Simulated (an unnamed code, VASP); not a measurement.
Two plane-wave programs on Be2SbP3

```
Be Sb P
1.0
     3.77105    0.00000    0.00000
     0.04456    5.72287    0.00000
     1.14852    2.79758   10.05540
Be Sb P
4 2 6
Direct
  0.87367 0.96022 0.49106
  0.04056 0.51088 0.79023
  0.94132 0.24607 0.09191
  0.08583 0.18661 0.69339
  0.58122 0.54630 0.39403
  0.47024 0.83640 0.01943
  0.41496 0.21654 0.17787
  0.60227 0.02699 0.66902
  0.40789 0.10301 0.39305
  0.53690 0.66944 0.80928
  0.04305 0.56331 0.55863
  0.00209 0.13424 0.91210
```

Change from the starting cell: the structure that the rattled cell fell into.

Alike in both runs: task single point; functional PBE; k mesh 4 × 4 × 2; occupations gaussian, width 0.1 eV; no spin polarisation.

```csv
,VASP,unnamed code
version,VASP 6.6.1,unnamed code
potentials or method,"VASP PAW PBE potentials, release 64 (Be, Sb, P)","scalar-relativistic, plane waves, PAW"
plane-wave cutoff (eV),520,420
valence electrons in the cell,48,68
```

VASP gave:

```
gap on the k mesh at the Fermi level (eV)                     : none
pressure (GPa)                                                : 2.1
traceless stress, the component that is largest in VASP (GPa) : -2.24
rms of the force components (eV/Å)                            : 0.113
```

Estimate the unnamed code's values.

gap on the k mesh at the Fermi level (eV): none; pressure (GPa): 2.1; traceless stress, the component that is largest in VASP (GPa): -2.30; rms of the force components (eV/Å): 0.111.

Atom by atom the forces differ by 0.021 eV/Å (rms over components). A gap of «none» marks a metal or a gap that the smearing closes. The functional is the same, so the differences come from potentials, cutoffs and numerics. VASP's potentials hold 48 valence electrons a cell and the unnamed code's 68, so a difference there can come from the potentials and not from the codes.

The k mesh is coarse, so the values compare programs but aren't converged. Neither program's run includes spin-orbit coupling.

Cost of the runs:

- unnamed code: 8.5 s of wall time on 1 thread of an Intel Xeon 6975P-C (Granite Rapids), started by `dft run input.yaml --threads 1 --pin off --max-ram 2560MiB --backend cpu --events-out ev --progress --plain --runs-dir out`.

Each run was timed once on a host shared with other jobs, which can slow it. A run may also have computed things that aren't shown. The unnamed code was a development build. These times show the scale of the cost.
